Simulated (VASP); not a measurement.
# AlCo (Pm-3m) in VASP: single point with PBEsol

Aim: the single point of AlCo with PBEsol.

Program: VASP 6.6.1. These are calculated values, not measurements. Logs are shortened: lines on timing, memory, paths and dates and some standing lists are left out, and cuts for length are marked.

**1. The cell of the first run**

Symmetry: Pm-3m, No. 221, cubic system. Conventional cell: a = 2.823 Å, b = 2.823 Å, c = 2.823 Å, α = 90.00°, β = 90.00°, γ = 90.00°. Al (site symmetry m-3m) has 8 Co at 2.44 Å and 6 Al at 2.82 Å within 3.2 Å. Within 3.2 Å of Co (site symmetry m-3m) lie 8 Al at 2.44 Å and 6 Co at 2.82 Å.

**2. Single point, PBEsol**

INCAR reads:

```
SYSTEM = AlCo
ALGO = Normal ; EDIFF = 1E-7
ENCUT = 520 ; GGA = PS
ISIF = 2 ; ISMEAR = 0
LASPH = .True. ; LCHARG = .False.
LREAL = .False. ; LWAVE = .False.
NBANDS = 13 ; NELM = 60
PREC = Accurate ; SIGMA = 0.1
```

KPOINTS reads:

```
k-points
0
Gamma
  14 14 14
  0 0 0
```

POSCAR reads:

```
AlCo
1.0
    1.9958737115     -1.9958737115      0.0000000000
    1.9958737115      1.9958737115      0.0000000000
    0.0000000000      0.0000000000      2.8226249911
Al Co
1 1
Direct
    0.0000000000      0.0000000000      0.0000000000
    0.5000000000      0.5000000000      0.5000000000
```

Potentials or basis: VASP PAW PBE potentials, release 64 (Al, Co).

Run with:

```console
> cat potpaw_PBE.64/Al/POTCAR potpaw_PBE.64/Co/POTCAR > POTCAR
> mpirun -np 1 vasp_std > vasp.out
```

OUTCAR:

```text
SYSTEM = AlCo
   EDIFF = 1E-7
   ENCUT = 520
   GGA = PS
   ISIF = 2
   ISMEAR = 0
   LASPH = .True.
   LREAL = .False.
   NELM = 60
   PREC = Accurate

 ion  position               nearest neighbor table
   1  0.000  0.000  0.000-   2 2.44   2 2.44   2 2.44   2 2.44   2 2.44   2 2.44   2 2.44   2 2.44

   2  0.500  0.500  0.500-   1 2.44   1 2.44   1 2.44   1 2.44   1 2.44   1 2.44   1 2.44   1 2.44

  LATTYP: Found a simple tetragonal cell.
 ALAT       =     2.8225916716
 C/A-ratio  =     1.0000118046

  Lattice vectors:

 A1 = (   1.9958737115,  -1.9958737115,   0.0000000000)
 A2 = (   1.9958737115,   1.9958737115,   0.0000000000)
 A3 = (   0.0000000000,   0.0000000000,   2.8226249911)

Analysis of symmetry for initial positions (statically):
=====================================================================
 Subroutine PRICEL returns:
 Original cell was already a primitive cell.

 Routine SETGRP: Setting up the symmetry group for a
 simple tetragonal supercell.

 Subroutine GETGRP returns: Found 16 space group operations
 (whereof 16 operations were pure point group operations)
 out of a pool of 16 trial point group operations.

The static configuration has the point symmetry D_4h.

Analysis of symmetry for dynamics (positions and initial velocities):
=====================================================================
 Subroutine PRICEL returns:
 Original cell was already a primitive cell.

 Routine SETGRP: Setting up the symmetry group for a
 simple tetragonal supercell.

 Subroutine GETGRP returns: Found 16 space group operations
 (whereof 16 operations were pure point group operations)
 out of a pool of 16 trial point group operations.

The dynamic configuration has the point symmetry D_4h.

 Subroutine INISYM returns: Found 16 space group operations
 (whereof 16 operations are pure point group operations),
 and found     1 'primitive' translations

----------------------------------------------------------------------------------------

                                     Primitive cell

  volume of cell :      22.4879

  direct lattice vectors                    reciprocal lattice vectors
     1.995873712 -1.995873712  0.000000000     0.250516852 -0.250516852  0.000000000
     1.995873712  1.995873712  0.000000000     0.250516852  0.250516852  0.000000000
     0.000000000  0.000000000  2.822624991     0.000000000  0.000000000  0.354280148

  length of vectors
     2.822591672  2.822591672  2.822624991     0.354284330  0.354284330  0.354280148

  position of ions in fractional coordinates (direct lattice)
     0.000000000  0.000000000  0.000000000
     0.500000000  0.500000000  0.500000000

  ion indices of the primitive-cell ions
   primitive index   ion index
                 1           1
                 2           2

----------------------------------------------------------------------------------------

 KPOINTS: k-points

Automatic generation of k-mesh.
 Grid dimensions read from file:
 generate k-points for:   14   14   14

 Generating k-lattice:

  Cartesian coordinates                     Fractional coordinates (reciprocal lattice)
     0.017894061 -0.017894061  0.000000000     0.071428571  0.000000000  0.000000000
     0.017894061  0.017894061  0.000000000     0.000000000  0.071428571  0.000000000
     0.000000000  0.000000000  0.025305725     0.000000000  0.000000000  0.071428571

  Length of vectors
     0.025306024  0.025306024  0.025305725

  Shift w.r.t. Gamma in fractional coordinates (k-lattice)
     0.000000000  0.000000000  0.000000000

 Subroutine IBZKPT returns following result:
 ===========================================

 Found    288 irreducible k-points:

 Following reciprocal coordinates:
            Coordinates               Weight
  0.000000  0.000000  0.000000      1.000000
  0.071429  0.000000  0.000000      4.000000
  0.142857  0.000000  0.000000      4.000000
  0.214286  0.000000  0.000000      4.000000
  0.285714  0.000000  0.000000      4.000000
  0.357143  0.000000  0.000000      4.000000
[... 16 lines left out ...]
  0.285714  0.214286  0.000000      8.000000
  0.357143  0.214286  0.000000      8.000000
 [... further k-points ...]
   k-points           NKPTS =    288   k-points in BZ     NKDIM =    288   number of bands    NBANDS=     13
   number of dos      NEDOS =    301   number of ions     NIONS =      2
   total plane-waves  NPLWV =  13824
   dimension x,y,z NGX =    24 NGY =   24 NGZ =   24
   dimension x,y,z NGXF=    48 NGYF=   48 NGZF=   48
   ions per type =               1   1
   NGX,Y,Z   is equivalent  to a cutoff of  14.14, 14.14, 14.14 a.u.
   NGXF,Y,Z  is equivalent  to a cutoff of  28.27, 28.27, 28.27 a.u.
 SYSTEM =  AlCo
   PREC   = accura    normal or accurate (medium, high low for compatibility)
   ISTART =      0    job   : 0-new  1-cont  2-samecut
   ICHARG =      2    charge: 1-file 2-atom 10-const
   ISPIN  =      1    spin polarized calculation?
   LNONCOLLINEAR =      F non collinear calculations
   LSORBIT =      F    spin-orbit coupling
   LASPH  =      T    aspherical Exc in radial PAW
   ENCUT  =  520.0 eV  38.22 Ry    6.18 a.u.   5.25  5.25  5.25*2*pi/ulx,y,z
   NELM   =     60;   NELMIN=  2; NELMDL= -5     # of ELM steps
   EDIFF  = 0.1E-06   stopping-criterion for ELM
   LREAL  =      F    real-space projection
   EDIFFG = 0.1E-05   stopping-criterion for IOM
   NSW    =      0    number of steps for IOM
   IBRION =     -1    ionic relax: 0-MD 1-quasi-New 2-CG
   NFREE  =      0    steps in history (QN), initial steepest desc. (CG)
   ISIF   =      2    stress and relaxation
   ISYM   =      2    0-nonsym 1-usesym 2-fastsym
   POTIM  = 0.5000    time-step for ionic-motion
   TEBEG  =    0.0;   TEEND  =   0.0 temperature during run
   PSTRESS=    0.0 pullay stress
   NELECT =      12.0000    total number of electrons
   NUPDOWN=      -1.0000    fix difference up-down
   EMIN   =  10.00;   EMAX   =-10.00  energy-range for DOS
   EFERMI =   0.00;   METHOD = LEGACY
   ISMEAR =     0;   SIGMA  =   0.10  broadening in eV -4-tet -1-fermi 0-gaus
   EFERMI_NEDOS =   21; number of points for ismear=-14 and -15
   IALGO  =     38    algorithm
   IMIX   =      4    mixing-type and parameters
     AMIX     =   0.40;   BMIX     =  1.00
     AMIX_MAG =   1.60;   BMIX_MAG =  1.00
  volume/ion in A,a.u.               =      11.24        75.88
  Fermi-wavevector in a.u.,A,eV,Ry     =   1.327860  2.509291 23.989943  1.763211
  Thomas-Fermi vector in A             =   2.457140
   LORBIT       =      0    0 simple, 1 ext, 2 COOP (PROOUT), +10 PAW based schemes
   GGA     = PS    functional components
   LHFCALC =     F    Hartree Fock is set to
   AEXX    =    0.0000 exact exchange contribution
   IVDW    =     0    specifies the selected vdW correction
   LEPSILON=     F    determine dielectric tensor
   LRPA    =     F    only Hartree local field effects (RPA)
 non-spin polarized calculation
 Gauss-broadening in eV      SIGMA  =   0.10
  energy-cutoff  :      520.00
  volume of cell :       22.49
 maximum number of plane-waves:       624
 NGX is ok and might be reduce to    24
   NGX = 11   NGY = 11   NGZ = 11

 number of electron      11.9999996 magnetization

 Free energy of the ion-electron system (eV)
  ---------------------------------------------------
  ext. energy  EPLUGINS =         0.00000000
  ---------------------------------------------------
  free energy    TOTEN  =       -13.08409315 eV

  energy without entropy =      -13.08080715  energy(sigma->0) =      -13.08245015

 E-fermi :  10.8462     XC(G=0): -12.5268

 val. band max:       10.8379280416   @ k =   0.5000   0.3571   0.0714
 cond. band min:      10.9156683637   @ k =   0.2857   0.0000   0.5000
 fundamental gap:      0.0777403221
 Fermi energy:        10.8462109607

 k-point     1 :       0.0000    0.0000    0.0000
  band No.  band energies     occupation
      1      -0.4270      2.00000
      2       7.7232      2.00000
      3       7.7232      2.00000
      4       9.9871      2.00000
      5       9.9871      2.00000
      6       9.9871      2.00000
      7      16.9475      0.00000
      8      16.9479      0.00000
      9      16.9479      0.00000
     10      19.7115      0.00000
     11      19.7116      0.00000
     12      26.5435      0.00000
     13      32.7904      0.00000

 k-point     2 :       0.0714    0.0000    0.0000
  band No.  band energies     occupation
      1      -0.3282      2.00000
      2       7.7151      2.00000
      3       7.7512      2.00000
      4       9.9325      2.00000
      5       9.9325      2.00000
      6       9.9928      2.00000
      7      16.0084      0.00000
      8      17.0857      0.00000
      9      17.0861      0.00000
     10      19.6957      0.00000
     11      20.5837      0.00000
     12      26.8557      0.00000
     13      31.6906      0.00000

 k-point     3 :       0.1429    0.0000    0.0000
  band No.  band energies     occupation
      1      -0.0335      2.00000
      2       7.6629      2.00000
      3       7.8308      2.00000
      4       9.7864      2.00000
      5       9.7864      2.00000
      6      10.0091      2.00000
      7      14.4499      0.00000
      8      17.4835      0.00000
      9      17.4839      0.00000
     10      19.6492      0.00000
     11      21.9160      0.00000
     12      27.8325      0.00000
     13      29.9527      0.00000
[... 305 lines left out ...]
 k-point    23 :       0.2857    0.2143    0.0000
  band No.  band energies     occupation
      1       1.9385      2.00000
      2       7.3821      2.00000
      3       7.9923      2.00000
      4       8.9974      2.00000
      5       9.4516      2.00000
      6       9.7076      2.00000
      7      12.2875      0.00000
      8      14.8241      0.00000
      9      19.9663      0.00000
     10      20.3470      0.00000
     11      23.4198      0.00000
     12      27.1183      0.00000
     13      27.5005      0.00000

 k-point    24 :       0.3571    0.2143    0.0000
  band No.  band energies     occupation
      1       2.7301      2.00000
      2       6.6674      2.00000
      3       8.2064      2.00000
      4       8.9256      2.00000
      5       9.2966      2.00000
      6       9.7334      2.00000
      7      11.5268      0.00000
      8      15.4433      0.00000
      9      19.3757      0.00000
     10      20.8714      0.00000
     11      23.2413      0.00000
     12      25.6480      0.00000
     13      27.9396      0.00000

 [... further k-points ...]

------------------------ aborting loop because EDIFF is reached ----------------------------------------

  FORCE on cell =-STRESS in cart. coord.  units (eV):
  Direction    XX          YY          ZZ          XY          YZ          ZX
  --------------------------------------------------------------------------------------
  -------------------------------------------------------------------------------------
  Total        0.0113108      0.0113108      0.0110091      0.0000000      0.0000000      0.0000000
  in kB        0.8058539      0.8058539      0.7843578      0.0000000      0.0000000      0.0000000
  external PRESSURE =       0.7986886 kB  Pullay stress =       0.0000000 kB

 VOLUME and BASIS-vectors are now :
 -----------------------------------------------------------------------------
  energy-cutoff  :      520.00
  volume of cell :       22.49
      direct lattice vectors                 reciprocal lattice vectors
     1.995873712 -1.995873712  0.000000000     0.250516852 -0.250516852  0.000000000
     1.995873712  1.995873712  0.000000000     0.250516852  0.250516852  0.000000000
     0.000000000  0.000000000  2.822624991     0.000000000  0.000000000  0.354280148

 POSITION                                       TOTAL-FORCE (eV/Angst)
 -----------------------------------------------------------------------------------
      0.00000      0.00000      0.00000         0.000000      0.000000      0.000000
      1.99587      0.00000      1.41131        -0.000000     -0.000000      0.000000
 -----------------------------------------------------------------------------------
    total drift:                                0.000000     -0.000000     -0.000000

  FREE ENERGIE OF THE ION-ELECTRON SYSTEM (eV)
  ---------------------------------------------------
  free  energy   TOTEN  =       -13.0840931503 eV

  energy  without entropy=      -13.0808071506  energy(sigma->0) =      -13.08245015
```

Wall time 29 s (1 thread of Intel Xeon Platinum 8488C (Sapphire Rapids), shared host); peak memory 0.2 GiB.

What came out:

```yaml
Free_energy: -13.0841 eV
Pressure: 0.1 GPa
Band_gap_on_the_k_mesh: zero (band 6 reaches 13.20 eV, above the bottom of band 7 at 10.58 eV)
```

Caveat: the PAW data sets were made with another functional, which shifts forces and pressure a little. Spin polarisation is off, so any magnetic state and its effect on volume and gap are missing.
